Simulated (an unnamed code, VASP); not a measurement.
Two plane-wave programs on MnAu

File INCAR:

```
  PREC = Accurate
  ENCUT = 500
  EDIFF = 1E-6
  ISMEAR = -1
  SIGMA = 0.025
  LREAL = F
  LASPH = T
  NELM = 200
  ALGO = Normal
  ISIF = 2
  LWAVE = F
  LCHARG = T
  ISPIN = 2
  MAGMOM = 3.9 -3.9 0 0
  LORBIT = 11
  LMAXMIX = 4
  LELF = T
  LVHAR = T
  NBANDS = 36
  GGA_COMPAT = F
```

File KPOINTS:

```
regular mesh
0
Gamma
  8 8 8
```

The input POSCAR:

```
MnAu
1.0
    3.1887250000     -3.1887250000      0.0000000000
    3.1887250000      3.1887250000      0.0000000000
    3.1887250000      0.0000000000      3.3098630000
Mn Au
2 2
Direct
    0.7500000000      0.2500000000      0.5000000000
    0.2500000000      0.7500000000      0.5000000000
    0.0000000000      0.0000000000      0.0000000000
    0.5000000000      0.5000000000      0.0000000000
```

Input for the unnamed code:

```yaml
crystal:
  lattice:
    - [3.188725, -3.188725, 0.0]
    - [3.188725, 3.188725, 0.0]
    - [3.188725, 0.0, 3.309863]
  atoms:
    - { symbol: Mn, position: [0.75, 0.25, 0.5], spin: 3.9 }
    - { symbol: Mn, position: [0.25, 0.75, 0.5], spin: -3.9 }
    - { symbol: Au, position: [0.0, 0.0, 0.0] }
    - { symbol: Au, position: [0.5, 0.5, 0.0] }
magnetization:
  spin_polarized: true
kpoints:
  mp_grid: { grid: [8, 8, 8] }
scf:
  occupations: { method: fermi_dirac, width: 0.025 }
  lower_state_search: "off"
hamiltonian:
  xc: lda
  pseudopotentials: { kind: paw }
output:
  eigenvalues: false
  eigenstates:
    nscf_kmesh: { grid: [8, 8, 8] }
    top_band: c48
    exchange_couplings: { magnetic: [{ species: Mn }] }
```

Alike in both runs: task single point; functional LDA; k mesh 8 × 8 × 8; occupations fermi-dirac, width 0.025 eV; collinear spin.

|  | VASP | unnamed code |
| --- | --- | --- |
| version | VASP 6.6.1 | unnamed code |
| potentials or method | VASP PAW LDA potentials, release 64 (Mn_pv, Au) | PAW with the unnamed code's default frozen-core files, scalar-relativistic |
| plane-wave cutoff (eV) | 500 | 420 |
| valence electrons in the cell | 48 | 68 |

|  | VASP | unnamed code | unnamed code less VASP |
| --- | --- | --- | --- |
| net moment per atom (μB) | 0.00 | 0.00 | 0.000 |
| size of the moment on the site where the two differ most (μB) | 3.77 | 3.86 | +0.090 |

LDA's correlation is that of Perdew and Zunger in VASP and of Perdew and Wang (1992) in the unnamed code. Site moments also hang on the region over which each program counts them. VASP's potentials hold 48 valence electrons a cell and the unnamed code's 68, so a difference there can come from the potentials and not from the codes.

Spin-orbit coupling is off throughout.

Time and hardware:

- unnamed code: 292 s of wall time on 2 threads of an Arm Neoverse V1, started by `dft run input.yaml --threads 2 --pin off --max-ram 6144MiB --backend cpu --events-out ev --progress --plain --runs-dir out`.

Each time is that of a single run on a host shared with other jobs, which can slow it. A run may also have computed things that aren't shown. The unnamed code was a development build.
